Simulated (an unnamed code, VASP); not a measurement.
# TiO2: VASP beside the unnamed code

```
Ti O
1.0
     5.56199    0.00000    0.00000
    -2.78099    4.81682    0.00000
     0.00000    0.00000    6.06023
Ti O
3 6
Direct
  0.46575 0.00000 0.33333
  0.00000 0.46575 0.66667
  0.53425 0.53425 0.00000
  0.42859 0.27445 0.21124
  0.72555 0.15414 0.54458
  0.84586 0.57141 0.87791
  0.27445 0.42859 0.78876
  0.15414 0.72555 0.45542
  0.57141 0.84586 0.12209
```

Change from the starting cell: mode 16 (372.9 1/cm) frozen in, largest displacement -0.050 Å.

Alike in both runs: task single point; functional r2SCAN; k mesh 6 × 6 × 4; occupations gaussian, width 0.05 eV; no spin polarisation.

|  | VASP | unnamed code |
| --- | --- | --- |
| version | VASP 6.6.1 | unnamed code |
| potentials or method | VASP PAW PBE potentials, release 64 (Ti_sv, O) | scalar-relativistic, plane waves, PAW |
| plane-wave cutoff (eV) | 520 | 500 |
| valence electrons in the cell | 72 | 72 |

|  | VASP | unnamed code | unnamed code less VASP |
| --- | --- | --- | --- |
| gap on the k mesh at the Fermi level (eV) | 4.06 | 4.07 | +0.004 |
| least direct gap on the mesh (eV) | 4.06 | 4.07 | +0.004 |
| pressure (GPa) | 3.6 | 2.8 | -0.74 |
| traceless stress, the component that is largest in VASP (GPa) | -0.05 | -0.08 | -0.029 |
| rms of the force components (eV/Å) | 0.214 | 0.188 | -0.0254 |

VASP's potentials were made for PBE, not for r2SCAN. Atom by atom the forces differ by 0.029 eV/Å (rms over components). With one functional, cell and mesh, what is left measures potentials, basis and numerics.

Cost of the runs:

- unnamed code: 5.3 s of wall time on 2 threads of an AMD EPYC 9R45 (Zen 5), started by `dft run input.yaml --threads 2 --pin off --max-ram 5120MiB --backend cpu --events-out ev --progress --plain --runs-dir out`.

Each time is that of a single run on a shared host, so it is rough. A time includes anything else that the run computed. The unnamed code was a development build. These times show the scale of the cost.
